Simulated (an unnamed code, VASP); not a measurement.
This is a calculation of NaCl for VASP 6.6.1.

File POSCAR:

```
NaCl
1.0
    3.4306966741      0.0000000000      0.0000000000
    0.0000000000      3.4306966741      0.0000000000
    0.0000000000      0.0000000000      3.4306966741
Cl Na
1 1
Direct
    0.5000000000      0.5000000000      0.5000000000
    0.0000000000      0.0000000000      0.0000000000
```

The input INCAR.step1:

```
PREC = Accurate
ENCUT = 520
EDIFF = 1E-5
ISMEAR = -1
SIGMA = 0.05
LREAL = False
LASPH = True
NELM = 60
ALGO = Normal
ISIF = 2
LWAVE = True
LCHARG = False
GGA = PE
NBANDS = 14
```

Contents of INCAR.step2:

```
PREC = Accurate
ENCUT = 520
EDIFF = 1E-6
ISMEAR = -1
SIGMA = 0.05
LREAL = False
LASPH = True
NELM = 60
ALGO = Normal
ISIF = 2
LWAVE = False
LCHARG = False
GGA = PE
LHFCALC = True
AEXX = 0.25
PRECFOCK = Normal
ISTART = 1
NBANDS = 14
```

The input KPOINTS:

```
regular mesh
0
Gamma
  4 4 4
```

Potentials or basis: VASP PAW PBE potentials, release 64 (Cl, Na_pv).

The run is started by

```sh
$ cat potpaw_PBE.64/Cl/POTCAR potpaw_PBE.64/Na_pv/POTCAR > POTCAR
$ cp INCAR.step1 INCAR
$ mpirun -np 1 vasp_std > vasp.out
$ cp INCAR.step2 INCAR
$ mpirun -np 1 vasp_std > vasp.out
```

**Question.** Set up the same calculation for the unnamed code. Potentials there: unnamed-code PAW.

**Answer.** As run (the cutoff follows the program's own potentials):

Contents of input:

```
crystal:
  lattice:
    - [3.4306966741, 0.0, 0.0]
    - [0.0, 3.4306966741, 0.0]
    - [0.0, 0.0, 3.4306966741]
  atoms:
    - { symbol: Cl, position: [0.5, 0.5, 0.5] }
    - { symbol: Na, position: [0.0, 0.0, 0.0] }
hamiltonian:
  xc: pbe0
  pseudopotentials: { kind: paw }
kpoints:
  mp_grid: { grid: [4, 4, 4] }
scf:
  occupations: { method: fermi_dirac, width: 0.05 }
output:
  forces: true
  stress: true
  eigenvalues: true
```

Both were run:

|  | VASP | unnamed code | unnamed code less VASP |
| --- | --- | --- | --- |
| gap on the k mesh at the Fermi level (eV) | 6.27 | 6.25 | -0.015 |
| least direct gap on the mesh (eV) | 6.86 | 6.84 | -0.015 |
| pressure (GPa) | 1.3 | 1.4 | +0.08 |

VASP's potentials hold 14 valence electrons a cell and the unnamed code's 16, so a difference there can come from the potentials and not from the codes.

The k mesh is coarse, so the values compare programs but aren't converged.

Cost of the runs:

|  | VASP | unnamed code |
| --- | --- | --- |
| wall time | not given | 4 s |
| run on | 1 core | 2 threads |
| processor | Intel Xeon 8259CL | AMD EPYC 7R13 (Zen 3) |
| GPUs | none | 1 NVIDIA H100 GPU |
| launch command | `mpirun -np 1 vasp_std > vasp.out` | not recorded |

Each run was timed once on a shared host, so it is rough. A time includes anything else that the run computed. The unnamed code was a development build. These times show the scale of the cost.
